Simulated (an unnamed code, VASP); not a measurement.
**Two plane-wave programs on C21O**

```
C O
1.0
     5.03042    0.00000    0.00000
     0.00000    3.55705    0.00000
     0.00000    0.00000   23.82514
C O
21 1
Direct
  0.25000 0.00000 0.16789
  0.75000 0.00000 0.16789
  0.00000 0.25000 0.16789
  0.50000 0.25000 0.16789
  0.00000 0.50000 0.22067
  0.50000 0.50000 0.22067
  0.25000 0.75000 0.22067
  0.75000 0.75000 0.22067
  0.25000 0.00238 0.27332
  0.75000 0.00238 0.27332
  0.00000 0.24762 0.27332
  0.50000 0.24762 0.27332
  0.00000 0.50947 0.32757
  0.50000 0.50947 0.32757
  0.25000 0.74053 0.32757
  0.75000 0.74053 0.32757
  0.25000 0.02867 0.37251
  0.75000 0.02867 0.37251
  0.00000 0.22133 0.37251
  0.50000 0.22133 0.37251
  0.37500 0.02867 0.55509
  0.37500 0.02867 0.50682
```

Alike in both runs: task single point; functional PBE; dispersion D3(BJ); k mesh 5 × 8 × 1; occupations gaussian, width 0.05 eV; no spin polarisation.

|  | VASP | unnamed code |
| --- | --- | --- |
| version | VASP 6.6.1 | unnamed code |
| potentials or method | VASP PAW PBE potentials, release 64 (C, O) | scalar-relativistic, plane waves, PAW |
| plane-wave cutoff (eV) | 520 | 420 |
| valence electrons in the cell | 90 | 90 |

The unnamed code gave:

- gap on the k mesh at the Fermi level (eV): none
- rms of the force components (eV/Å): 1.167

**Question.** Estimate VASP's values.

**Answer.** gap on the k mesh at the Fermi level (eV): none; rms of the force components (eV/Å): 1.138.

A gap of «none» marks a metal or a gap that the smearing closes.

Noted on VASP's run: the standard files for N, O and F lose accuracy on very short bonds.

Time and hardware:

- unnamed code: 37 s of wall time on 2 threads of an Arm Neoverse V2, started by `dft run input.yaml --threads 2 --pin off --max-ram 6144MiB --backend cpu --events-out ev --progress --plain --runs-dir out`.

Each time is that of a single run on a shared host, so it is rough. A run may also have computed things that aren't shown. The unnamed code was a development build.
